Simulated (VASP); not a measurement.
Input of a VASP 6.6.1 run:

The input INCAR:

```
SYSTEM = N
PREC = Accurate
ENCUT = 520
EDIFF = 1E-7
ISMEAR = 1
SIGMA = 0.05
LREAL = .False.
LASPH = .True.
NELM = 120
ALGO = Normal
ISIF = 2
LWAVE = .False.
LCHARG = .False.
GGA = PS
IBRION = 2
NSW = 60
EDIFFG = -0.03
GGA_COMPAT = .False.
NELMIN = 4
NELMDL = -8
```

The input KPOINTS:

```
Automatic mesh
0
Gamma
  1 1 1
  0 0 0
```

The input POSCAR:

```
N
1.0
    9.0000000000      0.0000000000      0.0000000000
    0.0000000000      9.5000000000      0.0000000000
    0.0000000000      0.0000000000     10.0000000000
N
2
Direct
    0.5000000000      0.5000000000      0.4445000000
    0.5000000000      0.5000000000      0.5555000000
```

Potentials or basis: VASP PAW PBE potentials, release 64 (N).

The run is started by

```bash
$ cat potpaw_PBE.64/N/POTCAR > POTCAR
$ mpirun -np 1 vasp_gam > vasp.out
```

What does it give for the energy gained by relaxing?

0.1 meV/atom.

What does it give for the gap between the frontier levels?

8.05 eV.

Step by step:
| step | energy change (eV) | largest force (eV/Å) | pressure (GPa) |
| --- | --- | --- | --- |
| 1 | 0.0000 | 0.2544 | 0.01 |
| 2 | 0.0376 | 3.2060 | -0.24 |
| 3 | -0.0002 | 0.0004 | -0.01 |

Caveat: the standard files for N, O and F lose accuracy on very short bonds; the PAW data sets were made with another functional, which shifts forces and pressure a little.

Run time: the PBEsol relaxation behind this (2 atoms in its input) took 4.7 min of wall time on one MPI rank of Intel Xeon 8259CL. The host was shared with other jobs.
